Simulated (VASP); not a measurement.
# ZrB2 (P6/mmm) in VASP: further runs

Runs on ZrB2. Level: r2SCAN. Tasks: single point, relaxation of cell and atoms.

Program: VASP 6.6.1. These are calculated values, not measurements. Logs are shortened: lines on timing, memory, paths and dates and some standing lists are left out, and cuts for length are marked.

### Step 1. The cell of the first run

The structure is hexagonal, space group P6/mmm (No. 191). Conventional cell: a = 3.167 Å, b = 3.167 Å, c = 3.552 Å, α = 90.00°, β = 90.00°, γ = 120.00°. Within 3.4 Å of Zr (site symmetry 6/mmm) lie 12 B at 2.55 Å and 6 Zr at 3.17 Å. B (site symmetry -6m2) has 3 B at 1.83 Å within 2.4 Å.

### Step 2. Single point, r2SCAN

Input file POSCAR:

```
ZrB2
1.0
    3.1671086777      0.0000000000      0.0000000000
   -1.5835543389      2.7427965715      0.0000000000
    0.0000000000      0.0000000000      3.5517122758
Zr B
1 2
Direct
    0.0000000000      0.0000000000      0.0000000000
    0.3333333333      0.6666666667      0.5000000000
    0.6666666667      0.3333333333      0.5000000000
```

Input file INCAR.step1:

```
ALGO = Normal
EDIFF = 1E-4
ENCUT = 520
GGA = PE
ISMEAR = 0
LASPH = True
LCHARG = False
LREAL = False
LWAVE = True
NBANDS = 16
NELM = 100
PREC = Accurate
SIGMA = 0.1
```

Input file INCAR.step2:

```
ALGO = Normal
EDIFF = 1E-6
ENCUT = 520
ISIF = 2
ISMEAR = 0
ISTART = 1
LASPH = True
LCHARG = False
LMIXTAU = True
LREAL = False
LWAVE = False
METAGGA = R2SCAN
NBANDS = 16
NELM = 100
PREC = Accurate
SIGMA = 0.1
```

Input file KPOINTS:

```
k-points
0
Gamma
  15 15 12
```

Potentials or basis: VASP PAW PBE potentials, release 64 (Zr_sv, B).

Command:

```sh
> cat potpaw_PBE.64/Zr_sv/POTCAR potpaw_PBE.64/B/POTCAR > POTCAR
> cp INCAR.step1 INCAR
> mpirun -np 1 vasp_std > vasp.out
> cp INCAR.step2 INCAR
> mpirun -np 1 vasp_std > vasp.out
```

OUTCAR:

```text
EDIFF = 1E-6
   ENCUT = 520
   ISIF = 2
   ISMEAR = 0
   ISTART = 1
   LASPH = True
   LREAL = False
   METAGGA = R2SCAN
   NELM = 100
   PREC = Accurate

 ion  position               nearest neighbor table
   1  0.000  0.000  0.000-   2 2.55   3 2.55   2 2.55   3 2.55   3 2.55   3 2.55   2 2.55   2 2.55
                             3 2.55   3 2.55   2 2.55   2 2.55
   2  0.333  0.667  0.500-   3 1.83   3 1.83   3 1.83   1 2.55   1 2.55   1 2.55   1 2.55   1 2.55
                             1 2.55
   3  0.667  0.333  0.500-   2 1.83   2 1.83   2 1.83   1 2.55   1 2.55   1 2.55   1 2.55   1 2.55
                             1 2.55

  LATTYP: Found a hexagonal cell.
 ALAT       =     3.1671086777
 C/A-ratio  =     1.1214368174

  Lattice vectors:

 A1 = (   3.1671086777,   0.0000000000,   0.0000000000)
 A2 = (  -1.5835543389,   2.7427965715,   0.0000000000)
 A3 = (   0.0000000000,   0.0000000000,   3.5517122758)

Analysis of symmetry for initial positions (statically):
=====================================================================
 Subroutine PRICEL returns:
 Original cell was already a primitive cell.

 Routine SETGRP: Setting up the symmetry group for a
 hexagonal supercell.

 Subroutine GETGRP returns: Found 24 space group operations
 (whereof 24 operations were pure point group operations)
 out of a pool of 24 trial point group operations.

The static configuration has the point symmetry D_6h.

Analysis of symmetry for dynamics (positions and initial velocities):
=====================================================================
 Subroutine PRICEL returns:
 Original cell was already a primitive cell.

 Routine SETGRP: Setting up the symmetry group for a
 hexagonal supercell.

 Subroutine GETGRP returns: Found 24 space group operations
 (whereof 24 operations were pure point group operations)
 out of a pool of 24 trial point group operations.

The dynamic configuration has the point symmetry D_6h.

 Subroutine INISYM returns: Found 24 space group operations
 (whereof 24 operations are pure point group operations),
 and found     1 'primitive' translations

----------------------------------------------------------------------------------------

                                     Primitive cell

  volume of cell :      30.8528

  direct lattice vectors                    reciprocal lattice vectors
     3.167108678  0.000000000  0.000000000     0.315745401  0.182295692  0.000000000
    -1.583554339  2.742796572  0.000000000     0.000000000  0.364591385  0.000000000
     0.000000000  0.000000000  3.551712276     0.000000000  0.000000000  0.281554338

  length of vectors
     3.167108678  3.167108678  3.551712276     0.364591385  0.364591385  0.281554338

  position of ions in fractional coordinates (direct lattice)
     0.000000000  0.000000000  0.000000000
     0.333333333  0.666666667  0.500000000
     0.666666667  0.333333333  0.500000000

  ion indices of the primitive-cell ions
   primitive index   ion index
                 1           1
                 2           2
                 3           3

----------------------------------------------------------------------------------------

 KPOINTS: k-points

Automatic generation of k-mesh.
 Grid dimensions read from file:
 generate k-points for:   15   15   12

 Generating k-lattice:

  Cartesian coordinates                     Fractional coordinates (reciprocal lattice)
     0.021049693  0.012153046  0.000000000     0.066666667 -0.000000000  0.000000000
     0.000000000  0.024306092  0.000000000     0.000000000  0.066666667  0.000000000
     0.000000000  0.000000000  0.023462862     0.000000000  0.000000000  0.083333333

  Length of vectors
     0.024306092  0.024306092  0.023462862

  Shift w.r.t. Gamma in fractional coordinates (k-lattice)
     0.000000000  0.000000000  0.000000000

 Subroutine IBZKPT returns following result:
 ===========================================

 Found    189 irreducible k-points:

 Following reciprocal coordinates:
            Coordinates               Weight
  0.000000  0.000000  0.000000      1.000000
  0.066667 -0.000000  0.000000      6.000000
  0.133333  0.000000  0.000000      6.000000
  0.200000 -0.000000  0.000000      6.000000
  0.266667  0.000000  0.000000      6.000000
  0.333333 -0.000000  0.000000      6.000000
[... 16 lines left out ...]
  0.333333  0.200000  0.000000     12.000000
  0.400000  0.200000  0.000000      6.000000
 [... further k-points ...]
   k-points           NKPTS =    189   k-points in BZ     NKDIM =    189   number of bands    NBANDS=     16
   number of dos      NEDOS =    301   number of ions     NIONS =      3
   total plane-waves  NPLWV =  16128
   dimension x,y,z NGX =    24 NGY =   24 NGZ =   28
   dimension x,y,z NGXF=    48 NGYF=   48 NGZF=   56
   ions per type =               1   2
   NGX,Y,Z   is equivalent  to a cutoff of  12.60, 12.60, 13.11 a.u.
   NGXF,Y,Z  is equivalent  to a cutoff of  25.20, 25.20, 26.21 a.u.
 SYSTEM =  unknown system
   PREC   = accura    normal or accurate (medium, high low for compatibility)
   ISTART =      1    job   : 0-new  1-cont  2-samecut
   ICHARG =      0    charge: 1-file 2-atom 10-const
   ISPIN  =      1    spin polarized calculation?
   LNONCOLLINEAR =      F non collinear calculations
   LSORBIT =      F    spin-orbit coupling
   LASPH  =      T    aspherical Exc in radial PAW
   ENCUT  =  520.0 eV  38.22 Ry    6.18 a.u.   5.89  5.89  6.60*2*pi/ulx,y,z
   NELM   =    100;   NELMIN=  2; NELMDL=  0     # of ELM steps
   EDIFF  = 0.1E-05   stopping-criterion for ELM
   LREAL  =      F    real-space projection
   EDIFFG = 0.1E-04   stopping-criterion for IOM
   NSW    =      0    number of steps for IOM
   IBRION =     -1    ionic relax: 0-MD 1-quasi-New 2-CG
   NFREE  =      0    steps in history (QN), initial steepest desc. (CG)
   ISIF   =      2    stress and relaxation
   ISYM   =      2    0-nonsym 1-usesym 2-fastsym
   POTIM  = 0.5000    time-step for ionic-motion
   TEBEG  =    0.0;   TEEND  =   0.0 temperature during run
   PSTRESS=    0.0 pullay stress
   NELECT =      18.0000    total number of electrons
   NUPDOWN=      -1.0000    fix difference up-down
   EMIN   =  10.00;   EMAX   =-10.00  energy-range for DOS
   EFERMI =   0.00;   METHOD = LEGACY
   ISMEAR =     0;   SIGMA  =   0.10  broadening in eV -4-tet -1-fermi 0-gaus
   EFERMI_NEDOS =   21; number of points for ismear=-14 and -15
   IALGO  =     38    algorithm
   IMIX   =      4    mixing-type and parameters
     AMIX     =   0.40;   BMIX     =  1.00
     AMIX_MAG =   1.60;   BMIX_MAG =  1.00
  volume/ion in A,a.u.               =      10.28        69.40
  Fermi-wavevector in a.u.,A,eV,Ry     =   1.367942  2.585035 25.460095  1.871264
  Thomas-Fermi vector in A             =   2.493950
   LORBIT       =      0    0 simple, 1 ext, 2 COOP (PROOUT), +10 PAW based schemes
   METAGGA = R2SCAN    functional components
   LHFCALC =     F    Hartree Fock is set to
   AEXX    =    0.0000 exact exchange contribution
   IVDW    =     0    specifies the selected vdW correction
   LEPSILON=     F    determine dielectric tensor
   LRPA    =     F    only Hartree local field effects (RPA)
 non-spin polarized calculation
 Gauss-broadening in eV      SIGMA  =   0.10
  energy-cutoff  :      520.00
  volume of cell :       30.85
 maximum number of plane-waves:       852
 NGX is ok and might be reduce to    24
   NGX = 11   NGY = 11   NGZ = 13

 number of electron      18.0000000 magnetization

 Free energy of the ion-electron system (eV)
  ---------------------------------------------------
  ext. energy  EPLUGINS =         0.00000000
  ---------------------------------------------------
  free energy    TOTEN  =       -40.63825509 eV

  energy without entropy =      -40.63727204  energy(sigma->0) =      -40.63776357

 E-fermi :  10.6055     XC(G=0): -13.3553

 val. band max:       10.6028237924   @ k =   0.0667   0.0667   0.4167
 cond. band min:      10.6535064790   @ k =   0.1333   0.1333   0.2500
 fundamental gap:      0.0506826866
 Fermi energy:        10.6054734993

 k-point     1 :       0.0000    0.0000    0.0000
  band No.  band energies     occupation
      1     -39.8222      2.00000
      2     -17.3195      2.00000
      3     -16.7365      2.00000
      4     -16.7365      2.00000
      5      -3.0249      2.00000
      6       7.8710      2.00000
[... 8 lines left out ...]
     15      15.9793      0.00000
     16      15.9793      0.00000

 k-point     2 :       0.0667   -0.0000    0.0000
  band No.  band energies     occupation
      1     -39.8168      2.00000
      2     -17.3116      2.00000
      3     -16.7827      2.00000
      4     -16.7463      2.00000
      5      -2.9303      2.00000
      6       7.5715      2.00000
[... 8 lines left out ...]
     15      16.4205      0.00000
     16      16.6637      0.00000

 k-point     3 :       0.1333    0.0000    0.0000
  band No.  band energies     occupation
      1     -39.8016      2.00000
      2     -17.2890      2.00000
      3     -16.9113      2.00000
      4     -16.7740      2.00000
      5      -2.6535      2.00000
      6       6.8184      2.00000
[... 8 lines left out ...]
     15      17.1449      0.00000
     16      17.8929      0.00000

 k-point     4 :       0.2000   -0.0000    0.0000
  band No.  band energies     occupation
      1     -39.7791      2.00000
      2     -17.2557      2.00000
      3     -17.0959      2.00000
      4     -16.8144      2.00000
      5      -2.2127      2.00000
      6       5.8477      2.00000
[... 8 lines left out ...]
     15      17.7704      0.00000
     16      18.6103      0.00000
[... 324 lines left out ...]
 k-point    22 :       0.2667    0.2000    0.0000
  band No.  band energies     occupation
      1     -39.7037      2.00000
      2     -17.5355      2.00000
      3     -17.1433      2.00000
      4     -17.0987      2.00000
      5      -0.0268      2.00000
      6       3.4166      2.00000
[... 8 lines left out ...]
     15      18.8104      0.00000
     16      20.8156      0.00000

 k-point    23 :       0.3333    0.2000    0.0000
  band No.  band energies     occupation
      1     -39.6911      2.00000
      2     -17.5901      2.00000
      3     -17.1611      2.00000
      4     -17.1245      2.00000
      5       0.7978      2.00000
      6       2.5801      2.00000
[... 8 lines left out ...]
     15      19.8894      0.00000
     16      20.8634      0.00000

 k-point    24 :       0.4000    0.2000    0.0000
  band No.  band energies     occupation
      1     -39.6866      2.00000
      2     -17.6085      2.00000
      3     -17.1839      2.00000
      4     -17.1179      2.00000
      5       1.6613      2.00000
      6       1.7034      2.00000
[... 8 lines left out ...]
     15      20.4191      0.00000
     16      20.5838      0.00000

 [... further k-points ...]
[... 5 lines left out ...]
  --------------------------------------------------------------------------------------
  -------------------------------------------------------------------------------------
  Total        0.0197715      0.0197715      0.0172837     -0.0000000     -0.0000000      0.0000000
  in kB        1.0267309      1.0267309      0.8975392     -0.0000000     -0.0000000      0.0000000
  external PRESSURE =       0.9836670 kB  Pullay stress =       0.0000000 kB

 VOLUME and BASIS-vectors are now :
 -----------------------------------------------------------------------------
  energy-cutoff  :      520.00
  volume of cell :       30.85
      direct lattice vectors                 reciprocal lattice vectors
     3.167108678  0.000000000  0.000000000     0.315745401  0.182295692  0.000000000
    -1.583554339  2.742796572  0.000000000     0.000000000  0.364591385  0.000000000
     0.000000000  0.000000000  3.551712276     0.000000000  0.000000000  0.281554338

 POSITION                                       TOTAL-FORCE (eV/Angst)
 -----------------------------------------------------------------------------------
      0.00000      0.00000      0.00000         0.000000      0.000000      0.000000
     -0.00000      1.82853      1.77586        -0.000000     -0.000000      0.000000
      1.58355      0.91427      1.77586         0.000000      0.000000      0.000000
 -----------------------------------------------------------------------------------
    total drift:                               -0.000000      0.000000     -0.000000

  FREE ENERGIE OF THE ION-ELECTRON SYSTEM (eV)
  ---------------------------------------------------
  free  energy   TOTEN  =       -40.6382550940 eV

  energy  without entropy=      -40.6372720391  energy(sigma->0) =      -40.63776357
```

It took 2.4 min on 1 thread of Intel Xeon Platinum 8488C (Sapphire Rapids), shared host; peak memory 0.22 GiB.

Results:

```yaml
Free_energy: -40.6383 eV
Pressure: 0.1 GPa
Band_gap_on_the_k_mesh: zero (band 9 reaches 11.47 eV, above the bottom of band 10 at 10.36 eV)
```

Levels at points of the mesh, in eV from the Fermi level:
| k point | band 5 | band 6 | band 7 | band 8 | band 9 | band 10 | band 11 | band 12 | band 13 | band 14 |
| --- | --- | --- | --- | --- | --- | --- | --- | --- | --- | --- |
| (0.00, 0.00, 0.00) | -13.63 | -2.73 | -2.73 | -2.68 | -2.66 | 3.60 | 3.60 | 4.37 | 4.37 | 5.00 |
| (0.00, 0.00, 0.50) | -11.59 | -7.41 | -1.03 | -1.03 | 0.42 | 0.42 | 0.85 | 0.85 | 1.88 | 5.33 |

Caveat: the PAW data sets were made with another functional, which shifts forces and pressure a little.

[end of part 1 of 2]
